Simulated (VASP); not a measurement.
Here is a VASP 6.6.1 calculation.

Contents of POSCAR:

```
As
1.0
    2.9171371181      0.0000000000      0.0000000000
   -1.4585685590      2.5263148506      0.0000000000
    0.0000000000      0.0000000000      2.7256999947
As
1
Direct
    0.0000000000      0.0000000000      0.0000000000
```

File INCAR.step1:

```
SYSTEM = As
PREC = Accurate
ENCUT = 600
ISMEAR = 0
SIGMA = 0.1
LREAL = .False.
LASPH = .True.
NELM = 80
GGA = PE
ALGO = Normal
EDIFF = 1E-4
LWAVE = .True.
LCHARG = .False.
```

INCAR.step2

```
SYSTEM = As
PREC = Accurate
ENCUT = 600
EDIFF = 1E-6
ISMEAR = 0
SIGMA = 0.1
LREAL = .False.
LASPH = .True.
NELM = 80
ALGO = Normal
ISIF = 3
LWAVE = .False.
LCHARG = .False.
METAGGA = R2SCAN
LMIXTAU = .True.
IBRION = 2
NSW = 100
EDIFFG = -0.01
ISTART = 1
```

KPOINTS

```
regular mesh
0
Gamma
  21 21 20
  0 0 0
```

Potentials or basis: VASP PAW PBE potentials, release 64 (As).

Run with:

```console
$ cat potpaw_PBE.64/As/POTCAR > POTCAR
$ cp INCAR.step1 INCAR
$ mpirun -np 1 vasp_std > vasp.out
$ cp INCAR.step2 INCAR
$ mpirun -np 1 vasp_std > vasp.out
```

**Question.** Predict the space group after relaxing (to 0.1 Å).

**Answer.** P6/mmm (No. 191).

**Question.** Predict the relaxed cell.

**Answer.** a = 2.887 Å, b = 2.887 Å, c = 2.722 Å, α = 90.00°, β = 90.00°, γ = 120.00°.

**Question.** What does it give for the band gap on the k mesh?

**Answer.** Zero (an odd number of electrons rules out a gap without spin polarisation).

Final structure:
```
As
1.0
     2.88730    0.00000    0.00000
    -1.44365    2.50048    0.00000
     0.00000    0.00000    2.72227
As
1
Direct
  0.00000 0.00000 0.00000
```

Caveat: an odd number of electrons without spin polarisation forces a metal; a magnetic or distorted state may lie lower.

Cost: the r2SCAN cell relaxation behind this took 4.9 min of wall time on one MPI rank of AMD EPYC 9R45 (Zen 5). The host was shared with other jobs, which can slow a run.
